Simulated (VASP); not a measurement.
# Nb (Im-3m) in VASP: single point with PBE

Aim: the single point of Nb with PBE.

Everything below comes from runs of VASP 6.6.1. Logs are shortened: lines on timing, memory, paths and dates and some standing lists are left out, and cuts for length are marked.

## 1. The cell of the first run

The structure is cubic, space group Im-3m (No. 229). The conventional cell has a = 3.311 Å, b = 3.311 Å, c = 3.311 Å, α = 90.00°, β = 90.00°, γ = 90.00°. Nb (site symmetry m-3m) has 14 Nb at 2.87 to 3.31 Å within 3.8 Å.

## 2. Single point, PBE

INCAR reads:

```
ALGO     = Normal         # electronic algorithm
EDIFF    = 1E-6           # SCF threshold, eV
ENCUT    = 500            # plane-wave cutoff, eV
GGA      = PE             # functional
GGA_COMPAT= False        
ISIF     = 2              # what is computed and relaxed
ISMEAR   = 0              # smearing method
LASPH    = True           # aspherical terms in the spheres
LCHARG   = False          # write CHGCAR
LREAL    = False          # projectors in reciprocal space
LWAVE    = False          # write WAVECAR
NBANDS   = 12             # bands
NELM     = 120            # most SCF steps
PREC     = Accurate       # precision mode
SIGMA    = 0.1            # smearing width, eV
```

KPOINTS reads:

```
k-points
0
Gamma
  18 18 18
```

POSCAR reads:

```
Nb
1.0
   -1.6555335909      1.6555335909      1.6555335909
    1.6555335909     -1.6555335909      1.6555335909
    1.6555335909      1.6555335909     -1.6555335909
Nb
1
Direct
    0.0000000000      0.0000000000      0.0000000000
```

Potentials or basis: VASP PAW PBE potentials, release 64 (Nb_sv).

Launch:

```sh
> cat potpaw_PBE.64/Nb_sv/POTCAR > POTCAR
> mpirun -np 1 vasp_std > vasp.out
```

OUTCAR:

```text
EDIFF = 1E-6
   ENCUT = 500
   GGA = PE
   ISIF = 2
   ISMEAR = 0
   LASPH = True
   LREAL = False
   NELM = 120
   PREC = Accurate

 ion  position               nearest neighbor table
   1  0.000  0.000  0.000-

  LATTYP: Found a body centered cubic cell.
 ALAT       =     3.3110671818

  Lattice vectors:

 A1 = (  -1.6555335909,   1.6555335909,   1.6555335909)
 A2 = (   1.6555335909,  -1.6555335909,   1.6555335909)
 A3 = (   1.6555335909,   1.6555335909,  -1.6555335909)

Analysis of symmetry for initial positions (statically):
=====================================================================
 Subroutine PRICEL returns:
 Original cell was already a primitive cell.

 Routine SETGRP: Setting up the symmetry group for a
 body centered cubic supercell.

 Subroutine GETGRP returns: Found 48 space group operations
 (whereof 48 operations were pure point group operations)
 out of a pool of 48 trial point group operations.

The static configuration has the point symmetry O_h .

Analysis of symmetry for dynamics (positions and initial velocities):
=====================================================================
 Subroutine PRICEL returns:
 Original cell was already a primitive cell.

 Routine SETGRP: Setting up the symmetry group for a
 body centered cubic supercell.

 Subroutine GETGRP returns: Found 48 space group operations
 (whereof 48 operations were pure point group operations)
 out of a pool of 48 trial point group operations.

The dynamic configuration has the point symmetry O_h .

 Subroutine INISYM returns: Found 48 space group operations
 (whereof 48 operations are pure point group operations),
 and found     1 'primitive' translations

----------------------------------------------------------------------------------------

                                     Primitive cell

  volume of cell :      18.1499

  direct lattice vectors                    reciprocal lattice vectors
    -1.655533591  1.655533591  1.655533591     0.000000000  0.302017430  0.302017430
     1.655533591 -1.655533591  1.655533591     0.302017430  0.000000000  0.302017430
     1.655533591  1.655533591 -1.655533591     0.302017430  0.302017430  0.000000000

  length of vectors
     2.867468293  2.867468293  2.867468293     0.427117145  0.427117145  0.427117145

  position of ions in fractional coordinates (direct lattice)
     0.000000000  0.000000000  0.000000000

  ion indices of the primitive-cell ions
   primitive index   ion index
                 1           1

----------------------------------------------------------------------------------------

 KPOINTS: k-points

Automatic generation of k-mesh.
 Grid dimensions read from file:
 generate k-points for:   18   18   18

 Generating k-lattice:

  Cartesian coordinates                     Fractional coordinates (reciprocal lattice)
     0.000000000  0.016778746  0.016778746     0.055555556  0.000000000  0.000000000
     0.016778746  0.000000000  0.016778746     0.000000000  0.055555556  0.000000000
     0.016778746  0.016778746  0.000000000     0.000000000  0.000000000  0.055555556

  Length of vectors
     0.023728730  0.023728730  0.023728730

  Shift w.r.t. Gamma in fractional coordinates (k-lattice)
     0.000000000  0.000000000  0.000000000

 Subroutine IBZKPT returns following result:
 ===========================================

 Found    195 irreducible k-points:

 Following reciprocal coordinates:
            Coordinates               Weight
  0.000000  0.000000  0.000000      1.000000
  0.055556  0.000000  0.000000     12.000000
  0.111111  0.000000  0.000000     12.000000
  0.166667  0.000000  0.000000     12.000000
  0.222222  0.000000  0.000000     12.000000
  0.277778  0.000000  0.000000     12.000000
[... 16 lines left out ...]
  0.333333  0.111111  0.000000     48.000000
  0.388889  0.111111  0.000000     48.000000
 [... further k-points ...]
   k-points           NKPTS =    195   k-points in BZ     NKDIM =    195   number of bands    NBANDS=     12
   number of dos      NEDOS =    301   number of ions     NIONS =      1
   total plane-waves  NPLWV =  13824
   dimension x,y,z NGX =    24 NGY =   24 NGZ =   24
   dimension x,y,z NGXF=    48 NGYF=   48 NGZF=   48
   ions per type =               1
   NGX,Y,Z   is equivalent  to a cutoff of  13.91, 13.91, 13.91 a.u.
   NGXF,Y,Z  is equivalent  to a cutoff of  27.83, 27.83, 27.83 a.u.
 SYSTEM =  unknown system
   PREC   = accura    normal or accurate (medium, high low for compatibility)
   ISTART =      0    job   : 0-new  1-cont  2-samecut
   ICHARG =      2    charge: 1-file 2-atom 10-const
   ISPIN  =      1    spin polarized calculation?
   LNONCOLLINEAR =      F non collinear calculations
   LSORBIT =      F    spin-orbit coupling
   LASPH  =      T    aspherical Exc in radial PAW
   ENCUT  =  500.0 eV  36.75 Ry    6.06 a.u.   5.23  5.23  5.23*2*pi/ulx,y,z
   NELM   =    120;   NELMIN=  2; NELMDL= -5     # of ELM steps
   EDIFF  = 0.1E-05   stopping-criterion for ELM
   LREAL  =      F    real-space projection
   EDIFFG = 0.1E-04   stopping-criterion for IOM
   NSW    =      0    number of steps for IOM
   IBRION =     -1    ionic relax: 0-MD 1-quasi-New 2-CG
   NFREE  =      0    steps in history (QN), initial steepest desc. (CG)
   ISIF   =      2    stress and relaxation
   ISYM   =      2    0-nonsym 1-usesym 2-fastsym
   POTIM  = 0.5000    time-step for ionic-motion
   TEBEG  =    0.0;   TEEND  =   0.0 temperature during run
   PSTRESS=    0.0 pullay stress
   NELECT =      13.0000    total number of electrons
   NUPDOWN=      -1.0000    fix difference up-down
   EMIN   =  10.00;   EMAX   =-10.00  energy-range for DOS
   EFERMI =   0.00;   METHOD = LEGACY
   ISMEAR =     0;   SIGMA  =   0.10  broadening in eV -4-tet -1-fermi 0-gaus
   EFERMI_NEDOS =   21; number of points for ismear=-14 and -15
   IALGO  =     38    algorithm
   IMIX   =      4    mixing-type and parameters
     AMIX     =   0.40;   BMIX     =  1.00
     AMIX_MAG =   1.60;   BMIX_MAG =  1.00
  volume/ion in A,a.u.               =      18.15       122.48
  Fermi-wavevector in a.u.,A,eV,Ry     =   1.464754  2.767983 29.191348  2.145504
  Thomas-Fermi vector in A             =   2.580692
   LORBIT       =      0    0 simple, 1 ext, 2 COOP (PROOUT), +10 PAW based schemes
   GGA     = PE    functional components
   LHFCALC =     F    Hartree Fock is set to
   AEXX    =    0.0000 exact exchange contribution
   IVDW    =     0    specifies the selected vdW correction
   LEPSILON=     F    determine dielectric tensor
   LRPA    =     F    only Hartree local field effects (RPA)
 non-spin polarized calculation
 Gauss-broadening in eV      SIGMA  =   0.10
  energy-cutoff  :      500.00
  volume of cell :       18.15
 maximum number of plane-waves:       473
 NGX is ok and might be reduce to    24

 number of electron      13.0000000 magnetization

 Free energy of the ion-electron system (eV)
  ---------------------------------------------------
  ext. energy  EPLUGINS =         0.00000000
  ---------------------------------------------------
  free energy    TOTEN  =       -10.21969888 eV

  energy without entropy =      -10.21130844  energy(sigma->0) =      -10.21550366

 E-fermi :  11.0531     XC(G=0): -12.4612

 val. band max:       11.0469033151   @ k =   0.3333   0.2222   0.0000
 cond. band min:      11.0593329386   @ k =   0.2778   0.0556   0.0000
 fundamental gap:      0.0124296235
 Fermi energy:        11.0530857828

 k-point     1 :       0.0000    0.0000    0.0000
  band No.  band energies     occupation
      1     -43.3088      2.00000
      2     -18.6220      2.00000
      3     -18.6220      2.00000
      4     -18.6220      2.00000
      5       5.1411      2.00000
      6      11.4395      0.00000
      7      11.4395      0.00000
      8      11.4395      0.00000
      9      14.3238      0.00000
     10      14.3238      0.00000
     11      25.2713      0.00000
     12      25.2713      0.00000

 k-point     2 :       0.0556    0.0000    0.0000
  band No.  band energies     occupation
      1     -43.3018      2.00000
      2     -18.6651      2.00000
      3     -18.6351      2.00000
      4     -18.6223      2.00000
      5       5.2683      2.00000
      6      11.3612      0.00001
      7      11.4217      0.00000
      8      11.5605      0.00000
      9      14.2015      0.00000
     10      14.3241      0.00000
     11      25.3762      0.00000
     12      25.4912      0.00000

 k-point     3 :       0.1111    0.0000    0.0000
  band No.  band energies     occupation
      1     -43.2815      2.00000
      2     -18.7879      2.00000
      3     -18.6726      2.00000
      4     -18.6233      2.00000
      5       5.6327      2.00000
      6      11.1448      0.19450
      7      11.3456      0.00004
      8      11.9184      0.00000
      9      13.9390      0.00000
     10      14.3308      0.00000
     11      25.6337      0.00000
     12      26.1287      0.00000
[... 286 lines left out ...]
 k-point    23 :       0.3333    0.1111    0.0000
  band No.  band energies     occupation
      1     -43.0907      2.00000
      2     -19.7723      2.00000
      3     -19.0342      2.00000
      4     -18.6892      2.00000
      5       7.8485      2.00000
      6       9.6884      2.00000
      7      11.5788      0.00000
      8      14.0924      0.00000
      9      15.0852      0.00000
     10      16.9145      0.00000
     11      23.5750      0.00000
     12      24.3593      0.00000

 k-point    24 :       0.3889    0.1111    0.0000
  band No.  band energies     occupation
      1     -43.0709      2.00000
      2     -19.8637      2.00000
      3     -19.0778      2.00000
      4     -18.6912      2.00000
      5       7.7634      2.00000
      6       9.5675      2.00000
      7      12.1606      0.00000
      8      14.2081      0.00000
      9      15.2759      0.00000
     10      17.7377      0.00000
     11      22.8856      0.00000
     12      23.5914      0.00000

 [... further k-points ...]

------------------------ aborting loop because EDIFF is reached ----------------------------------------

  FORCE on cell =-STRESS in cart. coord.  units (eV):
  Direction    XX          YY          ZZ          XY          YZ          ZX
  --------------------------------------------------------------------------------------
  -------------------------------------------------------------------------------------
  Total       -0.0406893     -0.0406893     -0.0406893      0.0000000      0.0000000      0.0000000
  in kB       -3.5918429     -3.5918429     -3.5918429      0.0000000      0.0000000      0.0000000
  external PRESSURE =      -3.5918429 kB  Pullay stress =       0.0000000 kB

 VOLUME and BASIS-vectors are now :
 -----------------------------------------------------------------------------
  energy-cutoff  :      500.00
  volume of cell :       18.15
      direct lattice vectors                 reciprocal lattice vectors
    -1.655533591  1.655533591  1.655533591     0.000000000  0.302017430  0.302017430
     1.655533591 -1.655533591  1.655533591     0.302017430  0.000000000  0.302017430
     1.655533591  1.655533591 -1.655533591     0.302017430  0.302017430  0.000000000

 POSITION                                       TOTAL-FORCE (eV/Angst)
 -----------------------------------------------------------------------------------
      0.00000      0.00000      0.00000        -0.000000     -0.000000     -0.000000
 -----------------------------------------------------------------------------------
    total drift:                                0.000000      0.000000     -0.000000

  FREE ENERGIE OF THE ION-ELECTRON SYSTEM (eV)
  ---------------------------------------------------
  free  energy   TOTEN  =       -10.2196988788 eV

  energy  without entropy=      -10.2113084376  energy(sigma->0) =      -10.21550366
```

Wall time 66 s (1 thread of Intel Xeon 8481C, shared host); peak memory 0.16 GiB.

Results:

* Free energy: -10.2197 eV
* Pressure: -0.4 GPa
* Band gap on the k mesh: zero (an odd number of electrons rules out a gap without spin polarisation)
